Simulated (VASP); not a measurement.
Wanted: the native input for a VASP 6.6.1 run.

* Task: single point
* Functional: PBE
* Dispersion: D3(BJ)
* Potentials or basis: VASP PAW PBE potentials, release 64 (Pt, Se)
* Cutoff: 400 eV
* k mesh: 9 × 9 × 1
* Occupations: gaussian, width 0.02 eV
* Spin: no spin polarisation
* Dipole correction: yes
* Further INCAR settings: ALGO = Normal; EDIFF = 1e-06; NBANDS = 18; NELMDL = -8

The structure of PtSe2 lies in POSCAR:

```
PtSe2
1.0
    3.6440000000      0.0000000000      0.0000000000
   -1.8220000000      3.1557965714      0.0000000000
    0.0000000000      0.0000000000     32.0000000000
Pt Se
1 2
Direct
    0.0000000000      0.0000000000      0.5000000000
    0.3333333333      0.6666666667      0.5396093750
    0.6666666667      0.3333333333      0.4603906250
```

One way to write it, as run:

INCAR

```
SYSTEM = PtSe2
ALGO     = Normal         ! electronic algorithm
DIPOL    = 0.5 0.5 0.500
EDIFF    = 1E-6           ! SCF threshold, eV
ENCUT    = 400            ! plane-wave cutoff, eV
GGA      = PE             ! functional
GGA_COMPAT= .FALSE.      
IDIPOL   = 3            
ISIF     = 2              ! what is computed and relaxed
ISMEAR   = 0              ! smearing method
IVDW     = 12             ! dispersion correction
LASPH    = .TRUE.         ! aspherical terms in the spheres
LCHARG   = .FALSE.        ! write CHGCAR
LDIPOL   = .TRUE.       
LREAL    = .FALSE.        ! projectors in reciprocal space
LWAVE    = .FALSE.        ! write WAVECAR
NBANDS   = 18             ! bands
NELM     = 120            ! most SCF steps
NELMDL   = -8           
PREC     = Accurate       ! precision mode
SIGMA    = 0.02           ! smearing width, eV
```

KPOINTS

```
k-points
0
G
  9 9 1
  0 0 0
```

Potentials or basis: VASP PAW PBE potentials, release 64 (Pt, Se).

Launch:

```sh
$ cat potpaw_PBE.64/Pt/POTCAR potpaw_PBE.64/Se/POTCAR > POTCAR
$ mpirun -np 1 vasp_std > vasp.out
```

It gave:

```yaml
Largest_force: 1.231 eV/Å
Band_gap_on_the_k_mesh: 1.49 eV (least direct gap 1.64 eV)
Dispersion_energy_per_atom: -0.312 eV
```

Caveat: spin-orbit coupling is left out, which moves the levels of the heavy elements.

It took 85 s on 1 thread of Intel Xeon 8481C, with other jobs on the host, peak memory 0.34 GiB.
